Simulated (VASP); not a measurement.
A run of VASP 6.6.1 is set up as follows.

File INCAR:

```
SYSTEM = YPd3
PREC = Accurate ; ENCUT = 520
EDIFF = 1E-6 ; ISMEAR = -1
SIGMA = 0.02 ; LREAL = .False.
LASPH = .True. ; NELM = 100
ALGO = Normal ; ISIF = 2
LWAVE = .False. ; LCHARG = .False.
GGA = CA ; NBANDS = 28
```

The input KPOINTS:

```
Automatic mesh
0
Gamma
  4 4 4
  0 0 0
```

POSCAR

```
YPd3
1.0
    4.0680000000      0.0000000000      0.0000000000
    0.0000000000      4.0680000000      0.0000000000
    0.0000000000      0.0000000000      4.0680000000
Y Pd
1 3
Direct
    0.9930500000      0.9899600000      0.9744700000
    0.9975000000      0.4609800000      0.4918200000
    0.5183600000      0.9674831367      0.5227500000
    0.4963100000      0.5300600000      0.0007300000
```

Potentials or basis: VASP PAW LDA potentials, release 64 (Y_sv, Pd).

Launch:

```sh
$ cat potpaw_LDA.64/Y_sv/POTCAR potpaw_LDA.64/Pd/POTCAR > POTCAR
$ mpirun -np 1 vasp_std > vasp.out
```

(1) Predict the pressure.

(2) Predict the largest force.

## Answers

(1) -2.4 GPa.

(2) 1.422 eV/Å.

Caveat: the k points lie up to 0.39 Å⁻¹ apart; forces of over 1 eV/Å act on the atoms, so gaps and moduli don't describe the material at rest.

Run time: the LDA single point behind this (4 atoms in its input) took 1.7 min of wall time on one MPI rank of AMD EPYC 7R13. The host was shared with other jobs, which can slow a run.
